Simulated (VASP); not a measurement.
A run of VASP 6.6.1 is set up as follows.

File INCAR:

```
  PREC = Accurate
  ENCUT = 500
  EDIFF = 1E-6
  ISMEAR = 0
  SIGMA = 0.02
  LREAL = F
  LASPH = T
  NELM = 120
  ALGO = Normal
  ISIF = 2
  LWAVE = F
  LCHARG = F
  GGA = PE
  NBANDS = 16
  GGA_COMPAT = F
```

KPOINTS

```
Automatic mesh
0
Gamma
  10 10 10
```

Contents of POSCAR:

```
ZnS
1.0
    0.0000000000      2.7215821889      2.7215821889
    2.7215821889      0.0000000000      2.7215821889
    2.7215821889      2.7215821889      0.0000000000
Zn S
1 1
Direct
    0.0000000000      0.0000000000      0.0000000000
    0.2500000000      0.2500000000      0.2500000000
```

Potentials or basis: VASP PAW PBE potentials, release 64 (Zn, S).

Run with:

```console
$ cat potpaw_PBE.64/Zn/POTCAR potpaw_PBE.64/S/POTCAR > POTCAR
$ mpirun -np 1 vasp_std > vasp.out
```

Q: Predict the band gap on the k mesh.

A: 2.02 eV.

Q: What does it give for the pressure?

A: 0.2 GPa.

Run time: the PBE single point behind this (2 atoms in its input) needed 23 s (wall time) on one MPI rank of Intel Xeon 8481C. The host was shared, so the time is rough.
